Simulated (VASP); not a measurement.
Wanted: the native input for a VASP 6.6.1 run.

- Task: single point
- Functional: PBEsol
- Potentials or basis: VASP PAW PBE potentials, release 64 (S, Ta_pv)
- Cutoff: 400 eV
- k mesh: 12 × 12 × 1
- Occupations: gaussian, width 0.04 eV
- Spin: no spin polarisation
- Dipole correction: yes
- Further INCAR settings: ALGO = Normal; EDIFF = 1e-06; NBANDS = 18; NELMDL = -8

The structure of TaS2 lies in POSCAR:

```
TaS2
1.0
    3.2677705840      0.0000000000      0.0000000000
   -1.6338852920      2.8299723394      0.0000000000
    0.0000000000      0.0000000000     24.6800000000
S Ta
2 1
Direct
    0.0000000000      0.0000000000      0.5616886658
    0.0000000000      0.0000000000      0.6885636197
    0.3333333333      0.6666666667      0.6249040681
```

These files were run (other wordings do the same):

INCAR

```
SYSTEM = TaS2
PREC = Accurate ; ENCUT = 400
EDIFF = 1E-6 ; ISMEAR = 0
SIGMA = 0.04 ; LREAL = .False.
LASPH = .True. ; NELM = 120
ALGO = Normal ; ISIF = 2
LWAVE = .False. ; LCHARG = .True.
LDIPOL = .True. ; IDIPOL = 3
DIPOL = 0.5 0.5 0.625 ; GGA = PS
LELF = .True. ; LVHAR = .True.
LVACPOTAV = .True. ; NBANDS = 18
GGA_COMPAT = .False. ; NELMDL = -8
```

KPOINTS

```
regular mesh
0
Gamma
  12 12 1
  0 0 0
```

Potentials or basis: VASP PAW PBE potentials, release 64 (S, Ta_pv).

The run is started by

```sh
$ cat potpaw_PBE.64/S/POTCAR potpaw_PBE.64/Ta_pv/POTCAR > POTCAR
$ mpirun -np 1 vasp_std > vasp.out
```

It gave:

The largest force is 0.135 eV/Å and the band gap on the k mesh is zero (an odd number of electrons rules out a gap without spin polarisation).

Caveat: the PAW data sets were made with another functional, which shifts forces and pressure a little; spin-orbit coupling is left out, which moves the levels of the heavy elements.

Run time: 61 s on 1 thread of Intel(R) Xeon(R) 6975P-C (Granite Rapids), with other jobs on the host, peak memory 0.28 GiB.
